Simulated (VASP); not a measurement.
A run of VASP 6.6.1 is set up as follows.

INCAR

```
PREC = Accurate ; ENCUT = 520
EDIFF = 1E-6 ; ISMEAR = -1
SIGMA = 0.05 ; LREAL = False
LASPH = True ; NELM = 150
ALGO = Normal ; ISIF = 2
LWAVE = False ; LCHARG = True
ISPIN = 2 ; MAGMOM = 0 0 0 0 0 0 0 0 0 0 0 0 0
LORBIT = 11 ; GGA = PE
LELF = True ; LVHAR = True
NBANDS = 70
```

The input KPOINTS:

```
regular mesh
0
Gamma
  2 2 2
```

The input POSCAR:

```
LiPb4S8
1.0
    6.1499340000      0.0000000000      0.0000000000
    0.0000000000      6.1499340000      0.0000000000
    0.0000000000      0.0000000000      7.5531970000
Pb S Li
4 8 1
Direct
   -0.0094181499      0.0072649560      0.7517095079
    0.0637834487     -0.0468987147      0.2349489891
    0.4494001074      0.5495463854      0.2703816675
    0.5156473224      0.4980134746      0.7353265114
    0.6039240421      0.1355612922     -0.0196312899
    0.8715304912      0.3517580839      0.5257287742
    0.3686096469      0.1274480344      0.5006158319
    0.1386507563      0.3849073827      0.0000556056
    0.1247024765      0.6510556048      0.4992540245
    0.3993607086      0.8655996959     -0.0123173009
    0.8661902713      0.5904669871      0.0159711179
    0.6295334226      0.9104478194      0.4795762642
    0.7511843217      0.2465486621      0.2500449810
```

Potentials or basis: VASP PAW PBE potentials, release 64 (Pb_d, S, Li_sv).

Command:

```sh
$ cat potpaw_PBE.64/Pb_d/POTCAR potpaw_PBE.64/S/POTCAR potpaw_PBE.64/Li_sv/POTCAR > POTCAR
$ mpirun -np 1 vasp_std > vasp.out
```

What does it give for the net moment?

0.00 μB per cell.

Predict the largest force.

0.136 eV/Å.

Forces on the atoms (eV/Å):
```
Pb   0.007  0.011 -0.010
Pb  -0.013 -0.009  0.003
Pb   0.010  0.006  0.015
Pb  -0.010 -0.005  0.008
S   -0.063 -0.108 -0.004
S   -0.009  0.015  0.001
S    0.093 -0.065 -0.019
S   -0.108  0.066  0.013
S    0.003 -0.007  0.003
S    0.060  0.091 -0.001
S    0.114 -0.074 -0.011
S   -0.088  0.071  0.013
Li   0.006  0.009 -0.012
```

Caveat: the k points lie up to 0.51 Å⁻¹ apart; no moment was typed at the start, so none could form.

The PBE single point behind this (13 atoms in its input) took 4 min of wall time on one MPI rank of AMD EPYC 9R45 (Zen 5). The host was shared with other jobs.
